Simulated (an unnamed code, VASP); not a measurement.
**InAs: VASP beside the unnamed code**

```
CELL_PARAMETERS angstrom
0.00000 3.14119 2.88989
3.14119 0.00000 2.88989
3.14119 3.14119 0.00000
ATOMIC_POSITIONS crystal
In 0.00000 0.00000 0.00000
As 0.75000 0.75000 0.75000
```

Alike in both runs: task single point; functional r2SCAN; k mesh 10 × 10 × 10; occupations gaussian, width 0.03 eV; no spin polarisation.

|  | VASP | unnamed code |
| --- | --- | --- |
| version | VASP 6.6.1 | unnamed code |
| potentials or method | VASP PAW PBE potentials, release 64 (In_d, As) | scalar-relativistic, plane waves, PAW |
| plane-wave cutoff (eV) | 520 | 500 |
| valence electrons in the cell | 18 | 28 |

VASP gave:

* gap on the k mesh at the Fermi level (eV): 0.19
* least direct gap on the mesh (eV): 0.19
* pressure (GPa): -0.2
* traceless stress, the component that is largest in VASP (GPa): 1.75

Problem. What did the unnamed code give for the same quantities?

Solution. gap on the k mesh at the Fermi level (eV): 0.19; least direct gap on the mesh (eV): 0.19; pressure (GPa): -0.1; traceless stress, the component that is largest in VASP (GPa): 1.75.

VASP's potentials were made for PBE, not for r2SCAN. VASP's potentials hold 18 valence electrons a cell and the unnamed code's 28, so a difference there can come from the potentials and not from the codes.

Cost of the runs:

- unnamed code: 32 s of wall time on 1 thread of an Intel Xeon at 2.5 GHz (Skylake/Cascade Lake), started by `dft run input.yaml --threads 1 --pin off --max-ram 2560MiB --backend cpu --events-out ev --progress --plain --runs-dir out`.

Each run was timed once on a shared host, so it is rough. A time includes anything else that the run computed. The unnamed code was a development build.
